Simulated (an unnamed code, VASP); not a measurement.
**Two plane-wave programs on Cr**

```
CELL_PARAMETERS angstrom
2.21966 0.00000 0.00000
0.00000 2.21966 0.00000
0.00000 0.00000 2.21966
ATOMIC_POSITIONS crystal
Cr 0.00000 0.00000 0.00000
```

Alike in both runs: task single point; functional LDA; k mesh 15 × 15 × 15; occupations fermi-dirac, width 0.1 eV; no spin polarisation.

|  | VASP | unnamed code |
| --- | --- | --- |
| version | VASP 6.6.1 | unnamed code |
| potentials or method | VASP PAW LDA potentials, release 64 (Cr_pv), cutoff 520 eV | plane waves (420 eV) with PAW, scalar-relativistic |
| valence electrons in the cell | 12 | 14 |

The unnamed code gave:

| Property | Result |
| --- | --- |
| pressure (GPa) | 22.5 |

Task: Estimate VASP's values.

Result: Pressure (GPa): 23.3.

LDA's correlation is that of Perdew and Zunger in VASP and of Perdew and Wang (1992) in the unnamed code. VASP's potentials hold 12 valence electrons a cell and the unnamed code's 14, so a difference there can come from the potentials and not from the codes.

Cost of the runs:

- unnamed code: 0.71 s of wall time on 2 threads of an Intel Xeon Platinum 8375C (Ice Lake), started by `dft run input.yaml --threads 2 --pin off --max-ram 5120MiB --backend cpu --events-out ev --progress --plain --runs-dir out`.

Each run was timed once on a shared host, so it is rough. A time includes anything else that the run computed. The unnamed code was a development build. These times show the scale of the cost.
